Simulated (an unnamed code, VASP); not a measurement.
**HfSi3O8 in VASP and in the unnamed code**

```
Hf Si O
1.0
     4.43672    0.00000    0.00000
     0.00000    4.43672    0.00000
     0.00000    0.00000    6.99694
Hf Si O
1 3 8
Direct
  0.50000 0.50000 0.50000
  0.00000 0.00000 0.00000
  0.50000 0.00000 0.75000
  0.00000 0.50000 0.25000
  0.37662 0.75000 0.62500
  0.87662 0.25000 0.12500
  0.75000 0.87662 0.87500
  0.25000 0.37662 0.37500
  0.62338 0.25000 0.62500
  0.12338 0.75000 0.12500
  0.25000 0.12338 0.87500
  0.75000 0.62338 0.37500
```

Alike in both runs: task relaxation of cell and atoms; functional PBE; k mesh 4 × 4 × 4; occupations gaussian, width 0.1 eV; no spin polarisation.

|  | VASP | unnamed code |
| --- | --- | --- |
| version | VASP 6.6.1 | unnamed code |
| potentials or method | VASP PAW PBE potentials, release 64 (Hf_pv, Si, O), cutoff 600 eV | scalar-relativistic, plane waves, PAW |
| valence electrons in the cell | 70 | 86 |

```csv
,VASP,unnamed code,unnamed code less VASP
"gap on the k mesh at the Fermi level, each at its own relaxed structure (eV)",5.03,4.95,-0.085
relaxed volume (Å³/atom),17.70,18.37,+0.669
relaxed length of the cell vector where the two differ most in proportion (Å),5.173,5.267,+0.0948
```

VASP's potentials hold 70 valence electrons a cell and the unnamed code's 86, so a difference there can come from the potentials and not from the codes.

Spin-orbit coupling is off throughout. Noted on VASP's run: the volume moved by over 15 %.

How long it took:

|  | VASP | unnamed code |
| --- | --- | --- |
| wall time | not given | 217 s |
| run on | 1 core | 1 thread |
| processor | Intel Xeon 6975P-C (Granite Rapids) | Intel Xeon Platinum 8375C (Ice Lake) |
| launch command | `mpirun -np 1 vasp_std > vasp.out` | `dft run input.yaml --threads 1 --pin off --max-ram 2560MiB --backend cpu --events-out ev --progress --plain --runs-dir out` |

Each time is that of a single run on a host shared with other jobs, which can slow it. The unnamed code's time covers its whole relaxation, of 15 steps. The unnamed code was a development build. These times show the scale of the cost.
